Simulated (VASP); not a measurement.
# Co (P6_3/mmc) in VASP: single point with PBE

Aim: the single point of Co with PBE.

All numbers are computed with VASP 6.6.1; they aren't measurements. Logs are shortened: lines on timing, memory, paths and dates and some standing lists are left out, and cuts for length are marked.

## 1. The cell of the first run

It takes space group P6_3/mmc (No. 194, hexagonal). Conventional cell: a = 2.509 Å, b = 2.509 Å, c = 4.072 Å, α = 90.00°, β = 90.00°, γ = 120.00°. Co (site symmetry -6m2) has 12 Co at 2.50 to 2.51 Å within 3.3 Å.

## 2. Single point, PBE, non-collinear spin, typed start

Contents of INCAR:

```
ALGO     = Normal         # electronic algorithm
EDIFF    = 1E-6           # SCF threshold, eV
ENCUT    = 600            # plane-wave cutoff, eV
GGA      = PE             # functional
GGA_COMPAT= F            
ISIF     = 2              # what is computed and relaxed
ISMEAR   = 0              # smearing method
LASPH    = T              # aspherical terms in the spheres
LCHARG   = T              # write CHGCAR
LMAXMIX  = 4              # l up to which the mixer works
LNONCOLLINEAR= T              # non-collinear magnetism
LORBIT   = 11             # projections on sites
LREAL    = F              # projectors in reciprocal space
LVHAR    = T            
LWAVE    = F              # write WAVECAR
MAGMOM   = 0 0 1.8 0 0 1.8 # initial moments
NBANDS   = 30             # bands
NELM     = 200            # most SCF steps
PREC     = Accurate       # precision mode
SIGMA    = 0.1            # smearing width, eV
```

Contents of KPOINTS:

```
k-points
0
Gamma
  4 4 2
```

Contents of POSCAR:

```
Co
1.0
    2.5087069872      0.0000000000      0.0000000000
   -1.2543534936      2.1726039813      0.0000000000
    0.0000000000      0.0000000000      4.0717705348
Co
2
Direct
    0.3333333330      0.6666666670      0.2500000000
    0.6666666670      0.3333333330      0.7500000000
```

Potentials or basis: VASP PAW PBE potentials, release 64 (Co).

On the command line:

```console
> cat potpaw_PBE.64/Co/POTCAR > POTCAR
> mpirun -np 1 vasp_ncl > vasp.out
```

OUTCAR:

```text
EDIFF = 1E-6
   ENCUT = 600
   GGA = PE
   ISIF = 2
   ISMEAR = 0
   LASPH = T
   LNONCOLLINEAR = T
   LORBIT = 11
   LREAL = F
   NELM = 200
   PREC = Accurate

 ion  position               nearest neighbor table
   1  0.333  0.667  0.250-   2 2.50   2 2.50   2 2.50   2 2.50   2 2.50   2 2.50
   2  0.667  0.333  0.750-   1 2.50   1 2.50   1 2.50   1 2.50   1 2.50   1 2.50

  LATTYP: Found a hexagonal cell.
 ALAT       =     2.5087069872
 C/A-ratio  =     1.6230554447

  Lattice vectors:

 A1 = (   2.5087069872,   0.0000000000,   0.0000000000)
 A2 = (  -1.2543534936,   2.1726039813,   0.0000000000)
 A3 = (   0.0000000000,   0.0000000000,   4.0717705348)

Analysis of symmetry for initial positions (statically):
=====================================================================
 Subroutine PRICEL returns:
 Original cell was already a primitive cell.

 Routine SETGRP: Setting up the symmetry group for a
 hexagonal supercell.

 Subroutine GETGRP returns: Found 24 space group operations
 (whereof 12 operations were pure point group operations)
 out of a pool of 24 trial point group operations.

The static configuration has the point symmetry D_3d.
 The point group associated with its full space group is D_6h.

Analysis of symmetry for dynamics (positions and initial velocities):
=====================================================================
 Subroutine PRICEL returns:
 Original cell was already a primitive cell.

 Routine SETGRP: Setting up the symmetry group for a
 hexagonal supercell.

 Subroutine GETGRP returns: Found 24 space group operations
 (whereof 12 operations were pure point group operations)
 out of a pool of 24 trial point group operations.

The dynamic configuration has the point symmetry D_3d.
 The point group associated with its full space group is D_6h.

Analysis of structural, dynamic, and magnetic symmetry:
=====================================================================
 Subroutine PRICEL returns:
 Original cell was already a primitive cell.

 Routine SETGRP: Setting up the symmetry group for a
 hexagonal supercell.

 Subroutine GETGRP returns: Found 12 space group operations
 (whereof  6 operations were pure point group operations)
 out of a pool of 24 trial point group operations.

The overall configuration has the point symmetry S_6 .
 The point group associated with its full space group is C_6h.

 Subroutine INISYM returns: Found 12 space group operations
 (whereof  6 operations are pure point group operations),
 and found     1 'primitive' translations

----------------------------------------------------------------------------------------

                                     Primitive cell

  volume of cell :      22.1929

  direct lattice vectors                    reciprocal lattice vectors
     2.508706987  0.000000000  0.000000000     0.398611717  0.230138582  0.000000000
    -1.254353494  2.172603981  0.000000000     0.000000000  0.460277164  0.000000000
     0.000000000  0.000000000  4.071770535     0.000000000  0.000000000  0.245593407

  length of vectors
     2.508706987  2.508706987  4.071770535     0.460277164  0.460277164  0.245593407

  position of ions in fractional coordinates (direct lattice)
     0.333333333  0.666666667  0.250000000
     0.666666667  0.333333333  0.750000000

  ion indices of the primitive-cell ions
   primitive index   ion index
                 1           1
                 2           2

----------------------------------------------------------------------------------------

 KPOINTS: k-points

Automatic generation of k-mesh.
 Grid dimensions read from file:
 generate k-points for:    4    4    2

 Generating k-lattice:

  Cartesian coordinates                     Fractional coordinates (reciprocal lattice)
     0.099652929  0.057534646  0.000000000     0.250000000  0.000000000  0.000000000
     0.000000000  0.115069291  0.000000000     0.000000000  0.250000000  0.000000000
     0.000000000  0.000000000  0.122796704     0.000000000  0.000000000  0.500000000

  Length of vectors
     0.115069291  0.115069291  0.122796704

  Shift w.r.t. Gamma in fractional coordinates (k-lattice)
     0.000000000  0.000000000  0.000000000

 Subroutine IBZKPT returns following result:
 ===========================================

 Found      8 irreducible k-points:

 Following reciprocal coordinates:
            Coordinates               Weight
  0.000000  0.000000  0.000000      1.000000
  0.250000  0.000000  0.000000      6.000000
  0.500000  0.000000  0.000000      3.000000
  0.250000  0.250000  0.000000      6.000000
  0.000000  0.000000  0.500000      1.000000
  0.250000  0.000000  0.500000      6.000000
  0.500000  0.000000  0.500000      3.000000
  0.250000  0.250000  0.500000      6.000000
   k-points           NKPTS =      8   k-points in BZ     NKDIM =      8   number of bands    NBANDS=     30
   number of dos      NEDOS =    301   number of ions     NIONS =      2
   total plane-waves  NPLWV =  14400
   dimension x,y,z NGX =    20 NGY =   20 NGZ =   36
   dimension x,y,z NGXF=    40 NGYF=   40 NGZF=   72
   ions per type =               2
   NGX,Y,Z   is equivalent  to a cutoff of  13.25, 13.25, 14.70 a.u.
   NGXF,Y,Z  is equivalent  to a cutoff of  26.51, 26.51, 29.40 a.u.
 SYSTEM =  unknown system
   PREC   = accura    normal or accurate (medium, high low for compatibility)
   ISTART =      0    job   : 0-new  1-cont  2-samecut
   ICHARG =      2    charge: 1-file 2-atom 10-const
   ISPIN  =      1    spin polarized calculation?
   LNONCOLLINEAR =      T non collinear calculations
   LSORBIT =      F    spin-orbit coupling
   LASPH  =      T    aspherical Exc in radial PAW
   ENCUT  =  600.0 eV  44.10 Ry    6.64 a.u.   5.01  5.01  8.13*2*pi/ulx,y,z
   NELM   =    200;   NELMIN=  2; NELMDL= -5     # of ELM steps
   EDIFF  = 0.1E-05   stopping-criterion for ELM
   LREAL  =      F    real-space projection
   EDIFFG = 0.1E-04   stopping-criterion for IOM
   NSW    =      0    number of steps for IOM
   IBRION =     -1    ionic relax: 0-MD 1-quasi-New 2-CG
   NFREE  =      0    steps in history (QN), initial steepest desc. (CG)
   ISIF   =      2    stress and relaxation
   ISYM   =      2    0-nonsym 1-usesym 2-fastsym
   POTIM  = 0.5000    time-step for ionic-motion
   TEBEG  =    0.0;   TEEND  =   0.0 temperature during run
   PSTRESS=    0.0 pullay stress
   NELECT =      18.0000    total number of electrons
   NUPDOWN=      -1.0000    fix difference up-down
   EMIN   =  10.00;   EMAX   =-10.00  energy-range for DOS
   EFERMI =   0.00;   METHOD = LEGACY
   ISMEAR =     0;   SIGMA  =   0.10  broadening in eV -4-tet -1-fermi 0-gaus
   EFERMI_NEDOS =   21; number of points for ismear=-14 and -15
   IALGO  =     38    algorithm
   IMIX   =      4    mixing-type and parameters
     AMIX     =   0.40;   BMIX     =  1.00
     AMIX_MAG =   1.60;   BMIX_MAG =  1.00
  volume/ion in A,a.u.               =      11.10        74.88
  Fermi-wavevector in a.u.,A,eV,Ry     =   1.526726  2.885094 31.713709  2.330892
  Thomas-Fermi vector in A             =   2.634720
   LORBIT       =     11    0 simple, 1 ext, 2 COOP (PROOUT), +10 PAW based schemes
   GGA     = PE    functional components
   LHFCALC =     F    Hartree Fock is set to
   AEXX    =    0.0000 exact exchange contribution
   IVDW    =     0    specifies the selected vdW correction
   LEPSILON=     F    determine dielectric tensor
   LRPA    =     F    only Hartree local field effects (RPA)
 Gauss-broadening in eV      SIGMA  =   0.10
  energy-cutoff  :      600.00
  volume of cell :       22.19
 maximum number of plane-waves:      1506
 NGX is ok and might be reduce to    20

 number of electron      17.9999999 magnetization      -0.0000000     -0.0000000      3.3740647

 number of electron      17.9999999 magnetization       0.0000000      0.0000000      3.3740404

 number of electron      17.9999999 magnetization      -0.0000000      0.0000000      3.3740399

 Free energy of the ion-electron system (eV)
  ---------------------------------------------------
  ext. energy  EPLUGINS =         0.00000000
  ---------------------------------------------------
  free energy    TOTEN  =       -14.03753665 eV

  energy without entropy =      -14.02762830  energy(sigma->0) =      -14.03258248

 E-fermi :   9.9654     XC(G=0): -13.2639

 val. band max:        9.8799333439   @ k =   0.0000   0.0000   0.0000
 cond. band min:       9.9790962607   @ k =   0.5000   0.0000   0.5000
 fundamental gap:      0.0991629168
 Fermi energy:         9.9654048796

 k-point     1 :       0.0000    0.0000    0.0000
  band No.  band energies     occupation
      1       1.1342      1.00000
      2       1.1917      1.00000
      3       4.8961      1.00000
      4       5.9435      1.00000
      5       7.3380      1.00000
      6       7.4096      1.00000
[... 22 lines left out ...]
     29      34.1404      0.00000
     30      34.1404      0.00000
[... 200 lines left out ...]
  band No.  band energies     occupation
      1       5.6928      1.00000
      2       5.6928      1.00000
      3       6.6758      1.00000
      4       6.6758      1.00000
      5       6.7181      1.00000
      6       6.7181      1.00000
[... 22 lines left out ...]
     29      21.2224      0.00000
     30      21.2224      0.00000

------------------------ aborting loop because EDIFF is reached ----------------------------------------

  FORCE on cell =-STRESS in cart. coord.  units (eV):
  Direction    XX          YY          ZZ          XY          YZ          ZX
  --------------------------------------------------------------------------------------
  -------------------------------------------------------------------------------------
  Total       -0.6772643     -0.6772643     -0.1821155      0.0000002      0.0000000      0.0000000
  in kB      -48.8939291    -48.8939291    -13.1475134      0.0000134      0.0000000      0.0000000
  external PRESSURE =     -36.9784572 kB  Pullay stress =       0.0000000 kB

 VOLUME and BASIS-vectors are now :
 -----------------------------------------------------------------------------
  energy-cutoff  :      600.00
  volume of cell :       22.19
      direct lattice vectors                 reciprocal lattice vectors
     2.508706987  0.000000000  0.000000000     0.398611717  0.230138582  0.000000000
    -1.254353494  2.172603981  0.000000000     0.000000000  0.460277164  0.000000000
     0.000000000  0.000000000  4.071770535     0.000000000  0.000000000  0.245593407

 POSITION                                       TOTAL-FORCE (eV/Angst)
 -----------------------------------------------------------------------------------
     -0.00000      1.44840      1.01794        -0.000000     -0.000000     -0.000000
      1.25435      0.72420      3.05383         0.000000      0.000000      0.000000
 -----------------------------------------------------------------------------------
    total drift:                               -0.000000      0.000000     -0.000000

  FREE ENERGIE OF THE ION-ELECTRON SYSTEM (eV)
  ---------------------------------------------------
  free  energy   TOTEN  =       -14.0375366508 eV

  energy  without entropy=      -14.0276282994  energy(sigma->0) =      -14.03258248

 total charge

# of ion       s       p       d       tot
------------------------------------------
    1        0.483   0.487   7.265   8.235
    2        0.483   0.487   7.265   8.235
--------------------------------------------------
tot          0.966   0.974  14.530  16.470

 magnetization (x)

# of ion       s       p       d       tot
------------------------------------------
    1        0.000   0.000  -0.000   0.000
    2       -0.000   0.000   0.000   0.000
--------------------------------------------------
tot          0.000   0.000   0.000   0.000

 magnetization (y)

# of ion       s       p       d       tot
------------------------------------------
    1        0.000   0.000  -0.000   0.000
    2        0.000   0.000   0.000   0.000
--------------------------------------------------
tot          0.000   0.000  -0.000   0.000

 magnetization (z)

# of ion       s       p       d       tot
------------------------------------------
    1       -0.011  -0.036   1.747   1.701
    2       -0.011  -0.036   1.747   1.701
--------------------------------------------------
tot         -0.022  -0.071   3.495   3.402
```

Wall time 85 s (1 thread of Intel Xeon (Emerald Rapids), shared host); peak memory 0.2 GiB.

Results:

```yaml
Free_energy: -14.0375 eV
Pressure: -3.7 GPa
Band_gap_on_the_k_mesh: zero (bands 18 and 19 overlap by 2.14 eV)
Net_moment: 3.37 μB per cell
Valence_electrons_inside_the_program's_atomic_spheres: Co 8.23
```

Moments on the atoms (μB; x, y, z):
```
Co  0.00 0.00 1.70
Co  0.00 0.00 1.70
```

Caveat: the k points lie up to 0.77 Å⁻¹ apart, too coarse for converged energies and pressures of a metal.

The gap in the log of VASP goes by the Fermi energy; the results here count the filled bands.